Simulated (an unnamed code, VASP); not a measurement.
One calculation of Ir, two programs

```
Ir
1.0
     2.82892    0.00000    0.00000
    -1.41446    2.44992    0.00000
     0.00000    0.00000    4.22101
Ir
2
Direct
  0.66667 0.33333 0.75000
  0.33333 0.66667 0.25000
```

Alike in both runs: task single point; functional PBE; k mesh 24 × 24 × 12; occupations gaussian, width 0.15 eV; no spin polarisation.

|  | VASP | unnamed code |
| --- | --- | --- |
| version | VASP 6.6.1 | unnamed code |
| potentials or method | VASP PAW PBE potentials, release 64 (Ir) | scalar-relativistic, plane waves, PAW |
| plane-wave cutoff (eV) | 520 | 420 |
| valence electrons in the cell | 18 | 34 |

The unnamed code gave:

- gap on the k mesh at the Fermi level (eV): none
- pressure (GPa): 1.8
- traceless stress, the component that is largest in VASP (GPa): 16.55

Task: What did VASP give for the same quantities?

Result: gap on the k mesh at the Fermi level (eV): none; pressure (GPa): 2.3; traceless stress, the component that is largest in VASP (GPa): 16.52.

A gap of «none» marks a metal or a gap that the smearing closes. VASP's potentials hold 18 valence electrons a cell and the unnamed code's 34, so a difference there can come from the potentials and not from the codes.

Neither program's run includes spin-orbit coupling.

Time and hardware:

- unnamed code: 24 s of wall time on 1 thread of an AMD EPYC (Zen 3), started by `dft run input.yaml --threads 1 --pin off --max-ram 2560MiB --backend cpu --events-out ev --progress --plain --runs-dir out`.

Each time is that of a single run on a host shared with other jobs, which can slow it. A run may also have computed things that aren't shown. The unnamed code was a development build.
